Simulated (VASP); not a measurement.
# Nb3Sn (Pm-3n) in VASP: single point with PBE

Aim: the single point of Nb3Sn with PBE.

Everything below comes from runs of VASP 6.6.1. Logs are shortened: lines on timing, memory, paths and dates and some standing lists are left out, and cuts for length are marked.

## 1. The cell of the first run

It takes space group Pm-3n (No. 223, cubic). Conventional cell: a = 5.282 Å, b = 5.282 Å, c = 5.282 Å, α = 90.00°, β = 90.00°, γ = 90.00°. Within 3.5 Å of Nb (site symmetry -4m2) lie 10 Nb at 2.64 to 3.23 Å and 4 Sn at 2.95 Å. Within 3.9 Å of Sn (site symmetry m-3) lie 12 Nb at 2.95 Å.

## 2. Single point, PBE

Contents of INCAR:

```
SYSTEM = Nb3Sn
PREC     = Accurate       ! precision mode
ENCUT    = 500            ! plane-wave cutoff, eV
EDIFF    = 1E-6           ! SCF threshold, eV
ISMEAR   = 0              ! smearing method
SIGMA    = 0.1            ! smearing width, eV
LREAL    = .False.        ! projectors in reciprocal space
LASPH    = .True.         ! aspherical terms in the spheres
NELM     = 120            ! most SCF steps
ALGO     = Normal         ! electronic algorithm
ISIF     = 2              ! what is computed and relaxed
LWAVE    = .False.        ! write WAVECAR
LCHARG   = .True.         ! write CHGCAR
GGA      = PE             ! functional
LELF     = .True.         ! ELF
LVHAR    = .True.       
NBANDS   = 63             ! bands
GGA_COMPAT= .False.
```

Contents of KPOINTS:

```
regular mesh
0
Gamma
  8 8 8
  0 0 0
```

Contents of POSCAR:

```
Nb3Sn
1.0
    5.2821000000      0.0000000000      0.0000000000
    0.0000000000      5.2821000000      0.0000000000
    0.0000000000      0.0000000000      5.2821000000
Nb Sn
6 2
Direct
    0.2500000000      0.0000000000      0.5000000000
    0.5000000000      0.7500000000      0.0000000000
    0.7500000000      0.0000000000      0.5000000000
    0.5000000000      0.2500000000      0.0000000000
    0.0000000000      0.5000000000      0.7500000000
    0.0000000000      0.5000000000      0.2500000000
    0.0000000000      0.0000000000      0.0000000000
    0.5000000000      0.5000000000      0.5000000000
```

Potentials or basis: VASP PAW PBE potentials, release 64 (Nb_sv, Sn_d).

Launch:

```sh
> cat potpaw_PBE.64/Nb_sv/POTCAR potpaw_PBE.64/Sn_d/POTCAR > POTCAR
> mpirun -np 1 vasp_std > vasp.out
```

OUTCAR:

```text
SYSTEM = Nb3Sn
   PREC = Accurate
   ENCUT = 500
   EDIFF = 1E-6
   ISMEAR = 0
   LREAL = .False.
   LASPH = .True.
   NELM = 120
   ISIF = 2
   GGA = PE

 ion  position               nearest neighbor table
   1  0.250  0.000  0.500-   3 2.64   3 2.64   8 2.95   7 2.95   8 2.95   7 2.95
   2  0.500  0.750  0.000-   4 2.64   4 2.64   8 2.95   8 2.95   7 2.95   7 2.95
   3  0.750  0.000  0.500-   1 2.64   1 2.64   8 2.95   7 2.95   8 2.95   7 2.95
   4  0.500  0.250  0.000-   2 2.64   2 2.64   8 2.95   8 2.95   7 2.95   7 2.95
   5  0.000  0.500  0.750-   6 2.64   6 2.64   8 2.95   7 2.95   7 2.95   8 2.95
   6  0.000  0.500  0.250-   5 2.64   5 2.64   8 2.95   7 2.95   7 2.95   8 2.95
   7  0.000  0.000  0.000-   1 2.95   2 2.95   3 2.95   4 2.95   5 2.95   6 2.95   1 2.95   3 2.95
                             5 2.95   6 2.95   2 2.95   4 2.95
   8  0.500  0.500  0.500-   1 2.95   2 2.95   3 2.95   4 2.95   5 2.95   6 2.95   2 2.95   4 2.95
                             1 2.95   3 2.95   5 2.95   6 2.95

  LATTYP: Found a simple cubic cell.
 ALAT       =     5.2821000000

  Lattice vectors:

 A1 = (   5.2821000000,   0.0000000000,   0.0000000000)
 A2 = (   0.0000000000,   5.2821000000,   0.0000000000)
 A3 = (   0.0000000000,   0.0000000000,   5.2821000000)

Analysis of symmetry for initial positions (statically):
=====================================================================
 Subroutine PRICEL returns:
 Original cell was already a primitive cell.

 Routine SETGRP: Setting up the symmetry group for a
 simple cubic supercell.

 Subroutine GETGRP returns: Found 48 space group operations
 (whereof 24 operations were pure point group operations)
 out of a pool of 48 trial point group operations.

The static configuration has the point symmetry T_h .
 The point group associated with its full space group is O_h .

Analysis of symmetry for dynamics (positions and initial velocities):
=====================================================================
 Subroutine PRICEL returns:
 Original cell was already a primitive cell.

 Routine SETGRP: Setting up the symmetry group for a
 simple cubic supercell.

 Subroutine GETGRP returns: Found 48 space group operations
 (whereof 24 operations were pure point group operations)
 out of a pool of 48 trial point group operations.

The dynamic configuration has the point symmetry T_h .
 The point group associated with its full space group is O_h .

 Subroutine INISYM returns: Found 48 space group operations
 (whereof 24 operations are pure point group operations),
[... 115 lines left out ...]
   ISYM   =      2    0-nonsym 1-usesym 2-fastsym
   POTIM  = 0.5000    time-step for ionic-motion
   TEBEG  =    0.0;   TEEND  =   0.0 temperature during run
   PSTRESS=    0.0 pullay stress
   NELECT =     106.0000    total number of electrons
   NUPDOWN=      -1.0000    fix difference up-down
   EMIN   =  10.00;   EMAX   =-10.00  energy-range for DOS
   EFERMI =   0.00;   METHOD = LEGACY
   ISMEAR =     0;   SIGMA  =   0.10  broadening in eV -4-tet -1-fermi 0-gaus
   EFERMI_NEDOS =   21; number of points for ismear=-14 and -15
   IALGO  =     38    algorithm
   IMIX   =      4    mixing-type and parameters
     AMIX     =   0.40;   BMIX     =  1.00
     AMIX_MAG =   1.60;   BMIX_MAG =  1.00
  volume/ion in A,a.u.               =      18.42       124.32
  Fermi-wavevector in a.u.,A,eV,Ry     =   1.466798  2.771845 29.272866  2.151495
  Thomas-Fermi vector in A             =   2.582492
   LORBIT       =      0    0 simple, 1 ext, 2 COOP (PROOUT), +10 PAW based schemes
   GGA     = PE    functional components
   LHFCALC =     F    Hartree Fock is set to
   AEXX    =    0.0000 exact exchange contribution
   IVDW    =     0    specifies the selected vdW correction
   LEPSILON=     F    determine dielectric tensor
   LRPA    =     F    only Hartree local field effects (RPA)
 non-spin polarized calculation
 Gauss-broadening in eV      SIGMA  =   0.10
  energy-cutoff  :      500.00
  volume of cell :      147.37
 maximum number of plane-waves:      3783
 NGX is ok and might be reduce to    40

 number of electron     106.0000022 magnetization

 Free energy of the ion-electron system (eV)
  ---------------------------------------------------
  ext. energy  EPLUGINS =         0.00000000
  ---------------------------------------------------
  free energy    TOTEN  =       -70.35774839 eV

  energy without entropy =      -70.28414900  energy(sigma->0) =      -70.32094870

 E-fermi :  11.4476     XC(G=0): -12.3667

 val. band max:       11.4424831204   @ k =   0.5000   0.3750   0.0000
 cond. band min:      11.4478309444   @ k =   0.1250   0.1250   0.0000
 fundamental gap:      0.0053478240
 Fermi energy:        11.4475898268

 k-point     1 :       0.0000    0.0000    0.0000
  band No.  band energies     occupation
      1     -43.1218      2.00000
      2     -43.0488      2.00000
      3     -43.0488      2.00000
      4     -42.8261      2.00000
      5     -42.8261      2.00000
      6     -42.8261      2.00000
[... 1573 lines left out ...]
     62      14.0269      0.00000
     63      14.1157      0.00000

 [... further k-points ...]

------------------------ aborting loop because EDIFF is reached ----------------------------------------

  FORCE on cell =-STRESS in cart. coord.  units (eV):
  Direction    XX          YY          ZZ          XY          YZ          ZX
  --------------------------------------------------------------------------------------
  -------------------------------------------------------------------------------------
  Total        3.0340895      3.0340895      3.0340895      0.0000000     -0.0000000     -0.0000000
  in kB       32.9851995     32.9851995     32.9851995      0.0000000     -0.0000000     -0.0000000
  external PRESSURE =      32.9851995 kB  Pullay stress =       0.0000000 kB

 VOLUME and BASIS-vectors are now :
 -----------------------------------------------------------------------------
  energy-cutoff  :      500.00
  volume of cell :      147.37
      direct lattice vectors                 reciprocal lattice vectors
     5.282100000  0.000000000  0.000000000     0.189318642  0.000000000  0.000000000
     0.000000000  5.282100000  0.000000000     0.000000000  0.189318642  0.000000000
     0.000000000  0.000000000  5.282100000     0.000000000  0.000000000  0.189318642

 POSITION                                       TOTAL-FORCE (eV/Angst)
 -----------------------------------------------------------------------------------
      1.32052      0.00000      2.64105        -0.000000      0.000000      0.000000
      2.64105      3.96157      0.00000        -0.000000     -0.000000      0.000000
      3.96157      0.00000      2.64105         0.000000     -0.000000      0.000000
      2.64105      1.32052      0.00000         0.000000      0.000000     -0.000000
      0.00000      2.64105      3.96157         0.000000     -0.000000     -0.000000
      0.00000      2.64105      1.32052        -0.000000     -0.000000      0.000000
      0.00000      0.00000      0.00000         0.000000      0.000000      0.000000
      2.64105      2.64105      2.64105         0.000000      0.000000      0.000000
 -----------------------------------------------------------------------------------
    total drift:                                0.000000     -0.000000      0.000000

  FREE ENERGIE OF THE ION-ELECTRON SYSTEM (eV)
  ---------------------------------------------------
  free  energy   TOTEN  =       -70.3577483862 eV

  energy  without entropy=      -70.2841490039  energy(sigma->0) =      -70.32094870
```

OSZICAR:

```text
N       E                     dE             d eps       ncg     rms          rms(c)
DAV:   1     0.178261759542E+04    0.17826E+04   -0.50532E+04  4603   0.220E+03
DAV:   2     0.209318402211E+03   -0.15733E+04   -0.15415E+04  4450   0.816E+02
DAV:   3    -0.405291535521E+02   -0.24985E+03   -0.24011E+03  5894   0.273E+02
DAV:   4    -0.705709428622E+02   -0.30042E+02   -0.29312E+02  6628   0.831E+01
DAV:   5    -0.732045941241E+02   -0.26337E+01   -0.26101E+01  8068   0.220E+01    0.178E+01
DAV:   6    -0.705788377738E+02    0.26258E+01   -0.91703E+00  6462   0.153E+01    0.595E+00
DAV:   7    -0.703492436392E+02    0.22959E+00   -0.18192E+00  6908   0.687E+00    0.262E+00
DAV:   8    -0.703566626083E+02   -0.74190E-02   -0.25809E-01  7126   0.268E+00    0.567E-01
DAV:   9    -0.703571464362E+02   -0.48383E-03   -0.42629E-02  6964   0.113E+00    0.386E-01
DAV:  10    -0.703578102133E+02   -0.66378E-03   -0.67634E-03  7222   0.391E-01    0.615E-02
DAV:  11    -0.703577672600E+02    0.42953E-04   -0.60031E-04  6028   0.137E-01    0.276E-02
DAV:  12    -0.703577483566E+02    0.18903E-04   -0.66927E-05  7229   0.459E-02    0.652E-03
DAV:  13    -0.703577483862E+02   -0.29613E-07   -0.63280E-06  4884   0.143E-02
   1 F= -.70357748E+02 E0= -.70320949E+02  d E =-.735994E-01
```

stdout:

```text
POSCAR found type information on POSCAR NbSn
 POSCAR found :  2 types and       8 ions
 scaLAPACK will be used
 LDA part: xc-table for (Slater+PW92), standard interpolation
 POSCAR, INCAR and KPOINTS ok, starting setup
 FFT: planning ... GRIDC
 FFT: planning ... GRID_SOFT
 FFT: planning ... GRID
 WAVECAR not read
 entering main loop
```

It took 7.5 min on 1 thread of Oxide Virtual Turin-like, shared host; peak memory 0.33 GiB.

Results:

```yaml
Free_energy: -70.3577 eV
Pressure: 3.3 GPa
Band_gap_on_the_k_mesh: zero (bands 53 and 54 overlap by 0.57 eV)
```

Caveat: the cell stands under pressure; spin-orbit coupling is left out, which moves the levels of the heavy elements.
